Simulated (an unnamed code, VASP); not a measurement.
ZnO: VASP beside the unnamed code

```
Zn O
1.0
     3.27910    0.00000    0.00000
    -1.63955    2.83979    0.00000
     0.00000    0.00000    5.29399
Zn O
2 2
Cartesian
  0.0000 1.8932 -0.0080
  1.6396 0.9466 2.6390
  0.0000 1.8932 1.9986
  1.6396 0.9466 4.6456
```

Alike in both runs: functional PBE; k mesh 12 × 12 × 7; occupations fermi-dirac, width 0.02 eV; no spin polarisation.

The unnamed code relaxed the structure, and its values are those at the end. VASP's run is a single point on that final structure, the one shown.

|  | VASP | unnamed code |
| --- | --- | --- |
| version | VASP 6.6.1 | unnamed code |
| potentials or method | VASP PAW PBE potentials, release 64 (Zn, O) | PAW with the unnamed code's default frozen-core files, scalar-relativistic |
| plane-wave cutoff (eV) | 520 | 420 |
| valence electrons in the cell | 36 | 36 |

The unnamed code gave:

```
gap on the k mesh at the Fermi level (eV) : 0.74
pressure (GPa)                            : 0.0
```

Problem. Which values does VASP return?

Solution. gap on the k mesh at the Fermi level (eV): 0.73; pressure (GPa): 0.9.

Cost of the runs:

- unnamed code: 27 s of wall time on 3 threads of an Arm Neoverse V1, started by `dft run input.yaml --threads 3 --pin off --max-ram 8192MiB --backend cpu --events-out ev --progress --plain --runs-dir out`.

Each time is that of a single run on a host shared with other jobs, which can slow it. The unnamed code's time covers its whole relaxation, of 9 steps. The unnamed code was a development build. These times show the scale of the cost.
